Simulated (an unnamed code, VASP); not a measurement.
## Ir: VASP beside the unnamed code

```
Ir
1.0
     2.64132    0.00000    0.00000
    -1.32066    2.28745    0.00000
     0.00000    0.00000    4.64078
Ir
2
Direct
  0.66667 0.33333 0.75000
  0.33333 0.66667 0.25000
```

Change from the starting cell: strain -0.040 along x and y, +0.040 along z, atoms carried along.

Alike in both runs: task single point; functional r2SCAN; k mesh 18 × 18 × 12; occupations gaussian, width 0.15 eV; no spin polarisation.

```csv
,VASP,unnamed code
version,VASP 6.6.1,unnamed code
potentials or method,"VASP PAW PBE potentials, release 64 (Ir)","scalar-relativistic, plane waves, PAW"
plane-wave cutoff (eV),520,500
valence electrons in the cell,18,34
```

VASP gave:

* gap on the k mesh at the Fermi level (eV): none
* pressure (GPa): 12.3
* traceless stress, the component that is largest in VASP (GPa): -22.43

Task: Which values does the unnamed code return?

Result: gap on the k mesh at the Fermi level (eV): none; pressure (GPa): 9.6; traceless stress, the component that is largest in VASP (GPa): -22.16.

VASP's potentials were made for PBE, not for r2SCAN. A gap of «none» marks a metal or a gap that the smearing closes. VASP's potentials hold 18 valence electrons a cell and the unnamed code's 34, so a difference there can come from the potentials and not from the codes.

Spin-orbit coupling is off throughout.

How long it took:

- unnamed code: 30 s of wall time on 1 thread of an Arm Neoverse N1, started by `dft run input.yaml --threads 1 --pin off --max-ram 2560MiB --backend cpu --events-out ev --progress --plain --runs-dir out`.

Each run was timed once on a shared host, so it is rough. A time includes anything else that the run computed. The unnamed code was a development build. These times show the scale of the cost.
